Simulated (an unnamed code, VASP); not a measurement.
ZnBrF in VASP and in the unnamed code

Contents of INCAR:

```
  PREC = Accurate
  ENCUT = 520
  EDIFF = 1E-7
  ISMEAR = -1
  SIGMA = 0.02
  LREAL = False
  LASPH = True
  NELM = 60
  ALGO = Normal
  ISIF = 2
  LWAVE = False
  LCHARG = False
  LDIPOL = True
  IDIPOL = 3
  DIPOL = 0.5 0.5 0.315
  GGA = PE
  NBANDS = 20
```

KPOINTS

```
Automatic mesh
0
Gamma
  12 12 1
```

POSCAR

```
ZnBrF
1.0
    3.4791894028      0.0000000000      0.0000000000
   -1.7395947014      3.0130664074      0.0000000000
    0.0000000000      0.0000000000     28.5939098752
Zn F Br
1 1 1
Direct
    0.0000000000      0.0000000000      0.3227560386
    0.3333333333      0.6666666667      0.3527449043
    0.6666666667      0.3333333333      0.2687560726
```

Input for the unnamed code:

```yaml
crystal:
  lattice:
    - [3.4791894028, 0.0, 0.0]
    - [-1.7395947014, 3.0130664074, 0.0]
    - [0.0, 0.0, 28.5939098752]
  atoms:
    - { symbol: Zn, position: [0.0, 0.0, 0.3227560386] }
    - { symbol: F, position: [0.3333333333, 0.6666666667, 0.3527449043] }
    - { symbol: Br, position: [0.6666666667, 0.3333333333, 0.2687560726] }
  periodic: [true, true, false]
kpoints:
  mp_grid: { grid: [12, 12, 1] }
  band_path:
    path:
      - [0, 0, 0]
      - [0.5, 0, 0]
      - [0.3333333333333, 0.3333333333333, 0]
      - [0, 0, 0]
    npoints: 10
hamiltonian:
  xc: pbe
scf:
  occupations: { method: fermi_dirac, width: 0.02 }
  n_extra_bands: 4
output:
  forces: true
  stress: true
  eigenvalues: true
```

Alike in both runs: task single point; functional PBE; k mesh 12 × 12 × 1; occupations fermi-dirac, width 0.02 eV; no spin polarisation.

```csv
,VASP,unnamed code
version,VASP 6.6.1,unnamed code
potentials or method,"VASP PAW PBE potentials, release 64 (Zn, F, Br)","plane waves, PAW"
plane-wave cutoff (eV),520,420
valence electrons in the cell,26,26
```

|  | VASP | unnamed code | unnamed code less VASP |
| --- | --- | --- | --- |
| gap on the k mesh at the Fermi level (eV) | 2.37 | 2.39 | +0.022 |
| rms of the force components (eV/Å) | 0.127 | 0.116 | -0.0115 |

Atom by atom the forces differ by 0.012 eV/Å (rms over components).

Cost of the runs:

- unnamed code: 5.2 s of wall time on 4 threads of an Arm Neoverse V2, started by `dft run input.yaml --threads 4 --pin off --max-ram 5529MiB --backend cpu --events-out ev --progress --plain --runs-dir out`.

Each run was timed once on a host shared with other jobs, which can slow it. A time includes anything else that the run computed. The unnamed code was a development build.
